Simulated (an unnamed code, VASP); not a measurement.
**Te2W: VASP beside the unnamed code**

Contents of INCAR:

```
ALGO = Normal
DIPOL = 0.5 0.5 0.363
EDIFF = 1E-6
ENCUT = 400
GGA = PS
GGA_COMPAT = F
IDIPOL = 3
ISIF = 2
ISMEAR = 0
IVDW = 12
LASPH = T
LCHARG = T
LDIPOL = T
LELF = T
LREAL = F
LVACPOTAV = T
LVHAR = T
LWAVE = F
NBANDS = 20
NELM = 120
NELMDL = -8
PREC = Accurate
SIGMA = 0.04
```

The input KPOINTS:

```
k-points
0
Gamma
  12 12 1
```

The input POSCAR:

```
Te2W
1.0
    3.4211014305      0.0000000000      0.0000000000
   -1.7105507153      2.9627607477      0.0000000000
    0.0000000000      0.0000000000     25.1800000000
Te W
2 1
Direct
    0.6666666667      0.3333333333      0.2903887220
    0.6666666667      0.3333333333      0.4362006245
    0.3333333333      0.6666666667      0.3633144704
```

Input for the unnamed code:

```yaml
crystal:
  lattice:
    - [3.4211014305, 0.0, 0.0]
    - [-1.7105507153, 2.9627607477, 0.0]
    - [0.0, 0.0, 25.18]
  atoms:
    - { symbol: Te, position: [0.6666666667, 0.3333333333, 0.290388722] }
    - { symbol: W, position: [0.3333333333, 0.6666666667, 0.3633144704] }
    - { symbol: Te, position: [0.6666666667, 0.3333333333, 0.4362006245] }
basis:
  ecutwfc: 420
kpoints:
  mp_grid: { grid: [12, 12, 1] }
hamiltonian:
  xc: pbesol
  dispersion: d3bj
  pseudopotentials: { kind: paw, paw: { folder: soft_1 } }
scf:
  occupations: { method: gaussian, width: 0.04 }
  n_extra_bands: 7
  max_iter: 160
output:
  forces: true
  eigenvalues: true
  write_density: true
  write_potential: true
  elf: true
  volumetric_format: npy
efield:
  axis: 3
  dipole_correction: true
```

Alike in both runs: task single point; functional PBEsol; dispersion D3(BJ); k mesh 12 × 12 × 1; occupations gaussian, width 0.04 eV; no spin polarisation.

|  | VASP | unnamed code |
| --- | --- | --- |
| version | VASP 6.6.1 | unnamed code |
| potentials or method | VASP PAW PBE potentials, release 64 (Te, W_sv), cutoff 400 eV | scalar-relativistic, plane waves, PAW |
| valence electrons in the cell | 26 | 46 |

VASP gave:

```
gap on the k mesh at the Fermi level (eV) : 1.29
least direct gap on the mesh (eV)         : 1.47
rms of the force components (eV/Å)        : 0.022
```

**Question.** What did the unnamed code give for the same quantities?

**Answer.** gap on the k mesh at the Fermi level (eV): 1.28; least direct gap on the mesh (eV): 1.47; rms of the force components (eV/Å): 0.006.

VASP's potentials were made for PBE, not for PBEsol, and the unnamed code warns of the same on its side. VASP's potentials hold 26 valence electrons a cell and the unnamed code's 46, so a difference there can come from the potentials and not from the codes. The unnamed code's warnings: xc potential rough in thin density.

Spin-orbit coupling is off throughout.

Cost of the runs:

|  | VASP | unnamed code |
| --- | --- | --- |
| wall time | not given | 11 s |
| run on | 1 core | 2 threads |
| processor | Intel Xeon 8259CL | Arm Neoverse V1 |
| launch command | `mpirun -np 1 vasp_std > vasp.out` | `dft run input.yaml --threads 2 --pin off --max-ram 5120MiB --backend cpu --events-out ev --progress --plain --runs-dir out` |

Each run was timed once on a host shared with other jobs, which can slow it. A run may also have computed things that aren't shown. The unnamed code was a development build. These times show the scale of the cost.
